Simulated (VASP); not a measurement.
# Ba in VASP: relaxation of the atoms with PBE

Aim: the relaxation of the atoms of Ba with PBE.

All numbers are computed with VASP 6.6.1; they aren't measurements. Logs are shortened: lines on timing, memory, paths and dates and some standing lists are left out, and cuts for length are marked.

## (1) The cell of the first run

The cell holds a slab with vacuum, 4 atoms: a = 5.025 Å, b = 5.025 Å, c = 24.538 Å, α = 90.00°, β = 90.00°, γ = 90.00°.

## (2) Relaxation of the atoms, PBE

INCAR

```
ALGO     = Normal         # electronic algorithm
DIPOL    = 0.5 0.5 0.500
EDIFF    = 1E-7           # SCF threshold, eV
EDIFFG   = -0.01          # ionic threshold
ENCUT    = 520            # plane-wave cutoff, eV
GGA      = PE             # functional
IBRION   = 2              # ionic algorithm
IDIPOL   = 3            
ISIF     = 2              # what is computed and relaxed
ISMEAR   = -1             # smearing method
KPAR     = 2            
LASPH    = T              # aspherical terms in the spheres
LCHARG   = F              # write CHGCAR
LDIPOL   = T            
LREAL    = F              # projectors in reciprocal space
LWAVE    = F              # write WAVECAR
NELM     = 60             # most SCF steps
NSW      = 60             # ionic steps
PREC     = Accurate       # precision mode
SIGMA    = 0.05           # smearing width, eV
```

KPOINTS

```
k-points
0
Gamma
  7 7 1
```

POSCAR

```
Ba
1.0
    5.0249948434      0.0000000000      0.0000000000
    0.0000000000      5.0249948434      0.0000000000
    0.0000000000      0.0000000000     24.5375000000
Ba
4
Direct
    0.2500000000      0.2500000000      0.3464087159
    0.7500000000      0.7500000000      0.4488029049
    0.2500000000      0.2500000000      0.5511970945
    0.7500000000      0.7500000000      0.6535912841
```

Potentials or basis: VASP PAW PBE potentials, release 64 (Ba_sv).

On the command line:

```console
> cat potpaw_PBE.64/Ba_sv/POTCAR > POTCAR
> mpirun -np 2 vasp_std > vasp.out
```

OUTCAR:

```text
EDIFF = 1E-7
   EDIFFG = -0.01
   ENCUT = 520
   GGA = PE
   IBRION = 2
   ISIF = 2
   ISMEAR = -1
   LASPH = T
   LREAL = F
   NELM = 60
   NSW = 60
   PREC = Accurate

 ion  position               nearest neighbor table
   1  0.250  0.250  0.346-   2 4.35   2 4.35   2 4.35   2 4.35
   2  0.750  0.750  0.449-   1 4.35   1 4.35   1 4.35   1 4.35   3 4.35   3 4.35   3 4.35   3 4.35

   3  0.250  0.250  0.551-   2 4.35   2 4.35   2 4.35   2 4.35   4 4.35   4 4.35   4 4.35   4 4.35

   4  0.750  0.750  0.654-   3 4.35   3 4.35   3 4.35   3 4.35

  LATTYP: Found a simple tetragonal cell.
 ALAT       =     5.0249948434
 C/A-ratio  =     4.8830895881

  Lattice vectors:

 A1 = (   5.0249948434,   0.0000000000,   0.0000000000)
 A2 = (   0.0000000000,   5.0249948434,   0.0000000000)
 A3 = (   0.0000000000,   0.0000000000,  24.5375000000)

Analysis of symmetry for initial positions (statically):
=====================================================================
 Subroutine PRICEL returns:
 Original cell was already a primitive cell.

 Routine SETGRP: Setting up the symmetry group for a
 simple tetragonal supercell.

 Subroutine GETGRP returns: Found 16 space group operations
 (whereof  4 operations were pure point group operations)
 out of a pool of 16 trial point group operations.

The static configuration has the point symmetry C_2h.
 The point group associated with its full space group is D_4h.

Analysis of symmetry for dynamics (positions and initial velocities):
=====================================================================
 Subroutine PRICEL returns:
 Original cell was already a primitive cell.

 Routine SETGRP: Setting up the symmetry group for a
 simple tetragonal supercell.

 Subroutine GETGRP returns: Found 16 space group operations
 (whereof  4 operations were pure point group operations)
 out of a pool of 16 trial point group operations.

The dynamic configuration has the point symmetry C_2h.
 The point group associated with its full space group is D_4h.

 Subroutine INISYM returns: Found 16 space group operations
 (whereof  4 operations are pure point group operations),
 and found     1 'primitive' translations

----------------------------------------------------------------------------------------

                                     Primitive cell

  volume of cell :     619.5859

  direct lattice vectors                    reciprocal lattice vectors
     5.024994843  0.000000000  0.000000000     0.199005179  0.000000000  0.000000000
     0.000000000  5.024994843  0.000000000     0.000000000  0.199005179  0.000000000
     0.000000000  0.000000000 24.537500000     0.000000000  0.000000000  0.040753948

  length of vectors
     5.024994843  5.024994843 24.537500000     0.199005179  0.199005179  0.040753948

  position of ions in fractional coordinates (direct lattice)
     0.250000000  0.250000000  0.346408716
     0.750000000  0.750000000  0.448802905
     0.250000000  0.250000000  0.551197094
     0.750000000  0.750000000  0.653591284

  ion indices of the primitive-cell ions
   primitive index   ion index
                 1           1
                 2           2
                 3           3
                 4           4

----------------------------------------------------------------------------------------

 KPOINTS: k-points

Automatic generation of k-mesh.
 Grid dimensions read from file:
 generate k-points for:    7    7    1

 Generating k-lattice:

  Cartesian coordinates                     Fractional coordinates (reciprocal lattice)
     0.028429311  0.000000000  0.000000000     0.142857143  0.000000000  0.000000000
     0.000000000  0.028429311  0.000000000     0.000000000  0.142857143  0.000000000
     0.000000000  0.000000000  0.040753948     0.000000000  0.000000000  1.000000000

  Length of vectors
     0.028429311  0.028429311  0.040753948

  Shift w.r.t. Gamma in fractional coordinates (k-lattice)
     0.000000000  0.000000000  0.000000000

 Subroutine IBZKPT returns following result:
 ===========================================

 Found     10 irreducible k-points:

 Following reciprocal coordinates:
            Coordinates               Weight
  0.000000  0.000000  0.000000      1.000000
  0.142857  0.000000  0.000000      4.000000
  0.285714  0.000000  0.000000      4.000000
  0.428571  0.000000  0.000000      4.000000
  0.142857  0.142857  0.000000      4.000000
  0.285714  0.142857  0.000000      8.000000
  0.428571  0.142857  0.000000      8.000000
  0.285714  0.285714  0.000000      4.000000
  0.428571  0.285714  0.000000      8.000000
  0.428571  0.428571  0.000000      4.000000
   k-points           NKPTS =     10   k-points in BZ     NKDIM =     10   number of bands    NBANDS=     24
   number of dos      NEDOS =    301   number of ions     NIONS =      4
   total plane-waves  NPLWV = 307200
   dimension x,y,z NGX =    40 NGY =   40 NGZ =  192
   dimension x,y,z NGXF=    80 NGYF=   80 NGZF=  384
   ions per type =               4
   NGX,Y,Z   is equivalent  to a cutoff of  13.23, 13.23, 13.01 a.u.
   NGXF,Y,Z  is equivalent  to a cutoff of  26.47, 26.47, 26.02 a.u.
 SYSTEM =  unknown system
   PREC   = accura    normal or accurate (medium, high low for compatibility)
   ISTART =      0    job   : 0-new  1-cont  2-samecut
   ICHARG =      2    charge: 1-file 2-atom 10-const
   ISPIN  =      1    spin polarized calculation?
   LNONCOLLINEAR =      F non collinear calculations
   LSORBIT =      F    spin-orbit coupling
   LASPH  =      T    aspherical Exc in radial PAW
   ENCUT  =  520.0 eV  38.22 Ry    6.18 a.u.   9.34  9.34 45.62*2*pi/ulx,y,z
   NELM   =     60;   NELMIN=  2; NELMDL= -5     # of ELM steps
   EDIFF  = 0.1E-06   stopping-criterion for ELM
   LREAL  =      F    real-space projection
   EDIFFG = -.1E-01   stopping-criterion for IOM
   NSW    =     60    number of steps for IOM
   IBRION =      2    ionic relax: 0-MD 1-quasi-New 2-CG
   NFREE  =      1    steps in history (QN), initial steepest desc. (CG)
   ISIF   =      2    stress and relaxation
   ISYM   =      2    0-nonsym 1-usesym 2-fastsym
   POTIM  = 0.5000    time-step for ionic-motion
   TEBEG  =    0.0;   TEEND  =   0.0 temperature during run
   PSTRESS=    0.0 pullay stress
   NELECT =      40.0000    total number of electrons
   NUPDOWN=      -1.0000    fix difference up-down
   EMIN   =  10.00;   EMAX   =-10.00  energy-range for DOS
   EFERMI =   0.00;   METHOD = LEGACY
   ISMEAR =    -1;   SIGMA  =   0.05  broadening in eV -4-tet -1-fermi 0-gaus
   EFERMI_NEDOS =   21; number of points for ismear=-14 and -15
   IALGO  =     38    algorithm
   IMIX   =      4    mixing-type and parameters
     AMIX     =   0.40;   BMIX     =  1.00
     AMIX_MAG =   1.60;   BMIX_MAG =  1.00
  volume/ion in A,a.u.               =     154.90      1045.29
  Fermi-wavevector in a.u.,A,eV,Ry     =   0.656741  1.241061  5.868317  0.431309
  Thomas-Fermi vector in A             =   1.728029
   LORBIT       =      0    0 simple, 1 ext, 2 COOP (PROOUT), +10 PAW based schemes
   GGA     = PE    functional components
   LHFCALC =     F    Hartree Fock is set to
   AEXX    =    0.0000 exact exchange contribution
   IVDW    =     0    specifies the selected vdW correction
   LEPSILON=     F    determine dielectric tensor
   LRPA    =     F    only Hartree local field effects (RPA)
 conjugate gradient relaxation of ions
 non-spin polarized calculation
  energy-cutoff  :      520.00
  volume of cell :      619.59
 maximum number of plane-waves:     16767
 NGX is ok and might be reduce to    40

--------------------------------------- Ionic step        1  -------------------------------------------

 number of electron      39.9999996 magnetization

 Free energy of the ion-electron system (eV)
  ---------------------------------------------------
  ext. energy  EPLUGINS =         0.00000000
  ---------------------------------------------------
  free energy    TOTEN  =        -6.62339342 eV

  energy without entropy =       -6.55972112  energy(sigma->0) =       -6.59155727

------------------------ aborting loop because EDIFF is reached ----------------------------------------

  FORCE on cell =-STRESS in cart. coord.  units (eV):
  Direction    XX          YY          ZZ          XY          YZ          ZX
  --------------------------------------------------------------------------------------
  -------------------------------------------------------------------------------------
  Total       -0.9955465     -0.9955465      0.1119983      0.0000000     -0.0000000      0.0000000
  in kB       -2.5743678     -2.5743678      0.2896147      0.0000000     -0.0000000      0.0000000
  external PRESSURE =      -1.6197070 kB  Pullay stress =       0.0000000 kB
[... 289 lines left out ...]
  energy  without entropy=       -6.5822288553  energy(sigma->0) =       -6.61321418

--------------------------------------- Ionic step        9  -------------------------------------------

 number of electron      39.9999997 magnetization

 dipolmoment           0.000000      0.000000      0.000000 electrons x Angstroem

 Free energy of the ion-electron system (eV)
  ---------------------------------------------------
  ext. energy  EPLUGINS =         0.00000000
  ---------------------------------------------------
  free energy    TOTEN  =        -6.64433221 eV

  energy without entropy =       -6.58257537  energy(sigma->0) =       -6.61345379

 E-fermi :  -0.5909     XC(G=0):  -3.7812

 val. band max:       -0.5929883542   @ k =   0.4286   0.2857   0.0000
 cond. band min:      -0.5885319818   @ k =   0.2857   0.0000   0.0000
 fundamental gap:      0.0044563724
 Fermi energy:        -0.5909442284

 k-point     1 :       0.0000    0.0000    0.0000
  band No.  band energies     occupation
      1     -30.1947      2.00000
      2     -30.1947      2.00000
      3     -29.3966      2.00000
      4     -29.3464      2.00000
      5     -15.3830      2.00000
      6     -15.3770      2.00000
[... 259 lines left out ...]
     23      -0.0448      0.00004
     24      -0.0141      0.00002

------------------------ aborting loop because EDIFF is reached ----------------------------------------

 vacuum level on the upper side and lower side of the slab       (xc-potential included)        -0.139        -0.139

  FORCE on cell =-STRESS in cart. coord.  units (eV):
  Direction    XX          YY          ZZ          XY          YZ          ZX
  --------------------------------------------------------------------------------------
  -------------------------------------------------------------------------------------
  Total       -1.0913923     -1.0913923     -0.0508950      0.0000000     -0.0000000     -0.0000000
  in kB       -2.8222137     -2.8222137     -0.1316086      0.0000000     -0.0000000     -0.0000000
  external PRESSURE =      -1.9253453 kB  Pullay stress =       0.0000000 kB

 VOLUME and BASIS-vectors are now :
 -----------------------------------------------------------------------------
  energy-cutoff  :      520.00
  volume of cell :      619.59
      direct lattice vectors                 reciprocal lattice vectors
     5.024994843  0.000000000  0.000000000     0.199005179  0.000000000  0.000000000
     0.000000000  5.024994843  0.000000000     0.000000000  0.199005179  0.000000000
     0.000000000  0.000000000 24.537500000     0.000000000  0.000000000  0.040753948
[... 10 lines left out ...]
  FREE ENERGIE OF THE ION-ELECTRON SYSTEM (eV)
  ---------------------------------------------------
  free  energy   TOTEN  =        -6.6443322053 eV

  energy  without entropy=       -6.5825753662  energy(sigma->0) =       -6.61345379

 reached required accuracy - stopping structural energy minimisation

 vacuum level on the upper side and lower side of the slab         1.577         1.577
```

Run time: 17 min. Hardware: 2 MPI ranks of Intel Xeon Platinum 8175M at 2.50GHz (Skylake/Cascade Lake), shared host; peak memory 0.75 GiB.

Results:

```
Free energy                  : -6.6443 eV
Energy gained by relaxing    : 5.2 meV/atom
Ionic steps                  : 9
Largest force after relaxing : 0.007 eV/Å
Band gap on the k mesh       : zero (bands 20 and 21 overlap by 0.51 eV)
```

Forces in eV/Å, atoms in the order of the input:
```
Ba   0.000  0.000  0.007
Ba   0.000  0.000 -0.002
Ba   0.000  0.000  0.002
Ba   0.000  0.000 -0.007
```

The path:
| step | energy change (eV) | largest force (eV/Å) | pressure (GPa) |
| --- | --- | --- | --- |
| 1 | 0.0000 | 0.1984 | -0.16 |
| 2 | -0.0042 | 0.1777 | -0.17 |
| 3 | -0.0140 | 0.1157 | -0.18 |
| 4 | -0.0206 | 0.0182 | -0.21 |
| 5 | -0.0207 | 0.0108 | -0.20 |
| 6 | -0.0207 | 0.0127 | -0.20 |
| 7 | -0.0207 | 0.0123 | -0.20 |
| 8 | -0.0208 | 0.0105 | -0.20 |
| 9 | -0.0209 | 0.0067 | -0.19 |

Final structure:
```xyz
4
Lattice="5.0250 0.0000 0.0000 0.0000 5.0250 0.0000 0.0000 0.0000 24.5375" Properties=species:S:1:pos:R:3 pbc="T T T"
Ba    1.2562    1.2562    8.4769
Ba    3.7687    3.7687   11.1098
Ba    1.2562    1.2562   13.4277
Ba    3.7687    3.7687   16.0606
```

Levels at points of the mesh, in eV from the Fermi level:
| k point | band 18 | band 19 | band 20 | band 21 | band 22 | band 23 |
| --- | --- | --- | --- | --- | --- | --- |
| (0.00, 0.00, 0.00) | -1.76 | -0.84 | -0.41 | -0.39 | 0.17 | 0.64 |

Caveat: spin-orbit coupling is left out, which moves the levels of the heavy elements.
